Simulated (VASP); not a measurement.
# ZnO in VASP: notebook, part 2 of 2

VASP 6.6.1. The steps go on from the part before.

### Step 3. Single point, PBE+D3(BJ)

This run uses another cell than the first one.

INCAR

```
SYSTEM = ZnO
ALGO = Normal
DIPOL = 0.5 0.5 0.500
EDIFF = 1E-6
ENCUT = 520
GGA = PE
GGA_COMPAT = .FALSE.
IDIPOL = 3
ISIF = 2
ISMEAR = 0
IVDW = 12
LASPH = .TRUE.
LCHARG = .FALSE.
LDIPOL = .TRUE.
LREAL = .FALSE.
LWAVE = .FALSE.
NBANDS = 16
NELM = 120
NELMDL = -8
PREC = Accurate
SIGMA = 0.02
```

KPOINTS

```
k-points
0
G
  9 9 1
  0 0 0
```

POSCAR

```
ZnO
1.0
    3.3170000000      0.0000000000      0.0000000000
   -1.6585000000      2.8726062644      0.0000000000
    0.0000000000      0.0000000000     28.0000000000
Zn O
1 1
Direct
    0.3333333333      0.6666666667      0.5178571429
    0.6666666667      0.3333333333      0.4821428571
```

Potentials or basis: VASP PAW PBE potentials, release 64 (Zn, O).

Run with:

```sh
> cat potpaw_PBE.64/Zn/POTCAR potpaw_PBE.64/O/POTCAR > POTCAR
> mpirun -np 1 vasp_std > vasp.out
```

OUTCAR:

```text
SYSTEM = ZnO
   EDIFF = 1E-6
   ENCUT = 520
   GGA = PE
   ISIF = 2
   ISMEAR = 0
   IVDW = 12
   LASPH = .TRUE.
   LREAL = .FALSE.
   NELM = 120
   NELMDL = -8
   PREC = Accurate
 IVDW          = 12

 ion  position               nearest neighbor table
   1  0.333  0.667  0.518-   2 2.16   2 2.16   2 2.16
   2  0.667  0.333  0.482-   1 2.16   1 2.16   1 2.16

  LATTYP: Found a hexagonal cell.
 ALAT       =     3.3170000000
 C/A-ratio  =     8.4413626771

  Lattice vectors:

 A1 = (   3.3170000000,   0.0000000000,   0.0000000000)
 A2 = (  -1.6585000000,   2.8726062644,   0.0000000000)
 A3 = (   0.0000000000,   0.0000000000,  28.0000000000)

Analysis of symmetry for initial positions (statically):
=====================================================================
 Subroutine PRICEL returns:
 Original cell was already a primitive cell.

 Routine SETGRP: Setting up the symmetry group for a
 hexagonal supercell.

 Subroutine GETGRP returns: Found  6 space group operations
 (whereof  6 operations were pure point group operations)
 out of a pool of 24 trial point group operations.
[... 158 lines left out ...]
 cond. band min:      -4.7882998267   @ k =   0.0000   0.0000   0.0000
 fundamental gap:      0.4642635182
 Fermi energy:        -5.0977828452

 k-point     1 :       0.0000    0.0000    0.0000
  band No.  band energies     occupation
      1     -21.3280      2.00000
      2     -10.8171      2.00000
      3     -10.7710      2.00000
      4     -10.7710      2.00000
      5     -10.4829      2.00000
      6     -10.4829      2.00000
[... 205 lines left out ...]
      3     -10.5804      2.00000
      4     -10.5397      2.00000
      5     -10.4439      2.00000
      6     -10.3010      2.00000
[... 8 lines left out ...]
     15       4.2010      0.00000
     16       4.4837      0.00000

------------------------ aborting loop because EDIFF is reached ----------------------------------------

 vacuum level on the upper side and lower side of the slab       (xc-potential included)        -2.375         2.361

 Edisp (eV)   -0.15500

 E8    (eV) :    -0.0625

  FORCE on cell =-STRESS in cart. coord.  units (eV):
  Direction    XX          YY          ZZ          XY          YZ          ZX
  --------------------------------------------------------------------------------------
  -------------------------------------------------------------------------------------
  Total      -2.94125    -2.94125    -3.93288     0.00000     0.00000     0.00000
  in kB     -17.66296   -17.66296   -23.61793     0.00000     0.00000     0.00000
  external pressure =      -19.65 kB  Pullay stress =        0.00 kB

 VOLUME and BASIS-vectors are now :
 -----------------------------------------------------------------------------
  energy-cutoff  :      520.00
  volume of cell :      266.80
      direct lattice vectors                 reciprocal lattice vectors
     3.317000000  0.000000000  0.000000000     0.301477238  0.174057965  0.000000000
    -1.658500000  2.872606264  0.000000000     0.000000000  0.348115930  0.000000000
     0.000000000  0.000000000 28.000000000     0.000000000  0.000000000  0.035714286

 POSITION                                       TOTAL-FORCE (eV/Angst)
 -----------------------------------------------------------------------------------
     -0.00000      1.91507     14.50000         0.000000      0.000000     -3.933868
      1.65850      0.95754     13.50000        -0.000000      0.000000      3.933868
 -----------------------------------------------------------------------------------
    total drift:                                0.000002     -0.000001      0.000028

  FREE ENERGIE OF THE ION-ELECTRON SYSTEM (eV)
  ---------------------------------------------------
  free  energy   TOTEN  =        -6.7666296976 eV

  energy  without entropy=       -6.7666296976  energy(sigma->0) =       -6.76662970

 vacuum level on the upper side and lower side of the slab        -1.821         3.007
```

OSZICAR:

```text
N       E                     dE             d eps       ncg     rms          rms(c)
DAV:   1     0.112429300315E+03    0.11243E+03   -0.65466E+03   384   0.822E+02
DAV:   2     0.827962368808E+01   -0.10415E+03   -0.95542E+02   552   0.184E+02
DAV:   3    -0.906358827505E+01   -0.17343E+02   -0.17119E+02   400   0.767E+01
[... 18 lines left out ...]
DAV:  22    -0.661160141188E+01   -0.32817E-04   -0.18837E-06   400   0.130E-02    0.182E-03
DAV:  23    -0.661161647726E+01   -0.15065E-04   -0.51630E-07   392   0.542E-03    0.176E-03
DAV:  24    -0.661162393627E+01   -0.74590E-05   -0.40382E-07   344   0.388E-03    0.366E-04
DAV:  25    -0.661162617623E+01   -0.22400E-05   -0.11014E-07   368   0.200E-03    0.866E-04
DAV:  26    -0.661162687804E+01   -0.70180E-06   -0.41633E-08   360   0.127E-03
   1 F= -.67666297E+01 E0= -.67666297E+01  d E =-.271651E-29
```

stdout:

```text
POSCAR found type information on POSCAR ZnO
 POSCAR found :  2 types and       2 ions
 scaLAPACK will be used
 LDA part: xc-table for (Slater+PW92), standard interpolation
 POSCAR, INCAR and KPOINTS ok, starting setup
 FFT: planning ... GRIDC
 FFT: planning ... GRID_SOFT
 FFT: planning ... GRID
 WAVECAR not read
 entering main loop
```

It took 3 min on 1 thread of Intel Xeon (Emerald Rapids), shared host; peak memory 0.4 GiB.

What came out:

```
Free energy                : -6.7666 eV
Largest force              : 3.934 eV/Å
Band gap on the k mesh     : 0.46 eV
Dispersion energy per atom : -0.077 eV
```

Forces in eV/Å, atoms in the order of the input:
```
Zn   0.000  0.000 -3.934
O    0.000  0.000  3.934
```

Caveat: semilocal functionals underestimate gaps, and a narrow one can read as zero.

### Step 4. Single point, PBE+D3(BJ)

This run uses another cell than the first one.

INCAR

```
PREC = Accurate ; ENCUT = 520
EDIFF = 1E-6 ; ISMEAR = 0
SIGMA = 0.02 ; LREAL = False
LASPH = True ; NELM = 120
ALGO = Normal ; ISIF = 2
LWAVE = False ; LCHARG = False
LDIPOL = True ; IDIPOL = 3
DIPOL = 0.5 0.5 0.500 ; GGA = PE
IVDW = 12 ; NBANDS = 16
GGA_COMPAT = False ; NELMDL = -8
```

KPOINTS

```
regular mesh
0
Gamma
  9 9 1
```

POSCAR

```
ZnO
1.0
    3.3600000000      0.0000000000      0.0000000000
   -1.6800000000      2.9098453567      0.0000000000
    0.0000000000      0.0000000000     28.0000000000
Zn O
1 1
Direct
    0.3333333333      0.6666666667      0.5127500000
    0.6666666667      0.3333333333      0.4872500000
```

Run with:

```sh
> cat potpaw_PBE.64/Zn/POTCAR potpaw_PBE.64/O/POTCAR > POTCAR
> mpirun -np 1 vasp_std > vasp.out
```

It took 2.1 min on 1 thread of Intel Xeon (Emerald Rapids), shared host; peak memory 0.41 GiB.

The run converged. Its results:

- Free energy: -7.6605 eV
- Largest force: 2.811 eV/Å
- Band gap on the k mesh: 1.14 eV
- Dispersion energy per atom: -0.076 eV

Forces in eV/Å, atoms in the order of the input:
```
Zn   0.000  0.000 -2.811
O    0.000  0.000  2.811
```

Levels at points of the mesh, in eV from the valence-band top:
| k point | band 6 | band 7 | band 8 | band 9 | band 10 | band 11 | band 12 | band 13 |
| --- | --- | --- | --- | --- | --- | --- | --- | --- |
| (0.00, 0.00, 0.00) | -4.80 | -2.48 | 0.00 | 0.00 | 1.14 | 3.77 | 4.31 | 5.14 |

### Step 5. Single point, PBE+D3(BJ)

This run uses another cell than the first one.

INCAR

```
SYSTEM = ZnO
ALGO = Normal
DIPOL = 0.5 0.5 0.500
EDIFF = 1E-6
ENCUT = 520
GGA = PE
GGA_COMPAT = .False.
IDIPOL = 3
ISIF = 2
ISMEAR = 0
IVDW = 12
LASPH = .True.
LCHARG = .False.
LDIPOL = .True.
LREAL = .False.
LWAVE = .False.
NBANDS = 16
NELM = 120
NELMDL = -8
PREC = Accurate
SIGMA = 0.02
```

KPOINTS

```
k-points
0
Gamma
  9 9 1
  0 0 0
```

POSCAR

```
ZnO
1.0
    3.4020000000      0.0000000000      0.0000000000
   -1.7010000000      2.9462184237      0.0000000000
    0.0000000000      0.0000000000     28.0000000000
Zn O
1 1
Direct
    0.3333333333      0.6666666667      0.5153035714
    0.6666666667      0.3333333333      0.4846964286
```

Run with:

```sh
> cat potpaw_PBE.64/Zn/POTCAR potpaw_PBE.64/O/POTCAR > POTCAR
> mpirun -np 1 vasp_std > vasp.out
```

It took 2.3 min on 1 thread of Intel Xeon 8481C, shared host; peak memory 0.4 GiB.

The run converged. Its results:

```yaml
Free_energy: -7.1292 eV
Largest_force: 3.429 eV/Å
Band_gap_on_the_k_mesh: 0.90 eV
Dispersion_energy_per_atom: -0.074 eV
```

Forces on the atoms (eV/Å):
```
Zn   0.000  0.000 -3.429
O    0.000  0.000  3.429
```

Levels at points of the mesh, in eV from the valence-band top:
| k point | band 6 | band 7 | band 8 | band 9 | band 10 | band 11 | band 12 | band 13 |
| --- | --- | --- | --- | --- | --- | --- | --- | --- |
| (0.00, 0.00, 0.00) | -4.96 | -2.65 | 0.00 | 0.00 | 0.90 | 3.58 | 4.16 | 4.99 |

### Step 6. Overview

| cell | gap on the mesh (eV) | largest force (eV/Å) |
| --- | --- | --- |
| a = 3.149, b = 3.149, c = 28.000 Å, angles 90.0, 90.0, 120.0°, 2 atoms, atomic positions A | 0.54 | 3.07 |
| a = 3.317, b = 3.317, c = 28.000 Å, angles 90.0, 90.0, 120.0°, 2 atoms, atomic positions B | 0.46 | 3.93 |
| a = 3.360, b = 3.360, c = 28.000 Å, angles 90.0, 90.0, 120.0°, 2 atoms, atomic positions C | 1.14 | 2.81 |
| a = 3.402, b = 3.402, c = 28.000 Å, angles 90.0, 90.0, 120.0°, 2 atoms, atomic positions A | 0.90 | 3.43 |

Alike in all rows: task single point; level PBE+D3(BJ); potentials or basis VASP PAW PBE potentials, release 64 (Zn, O); no spin polarisation; k mesh 9 × 9 × 1; cutoff (eV) 520; smearing gaussian 0.02 eV.

Caveats: semilocal functionals underestimate gaps, and a narrow one can read as zero (at least some runs).

Absolute energies hang on the potentials; compare differences alone.
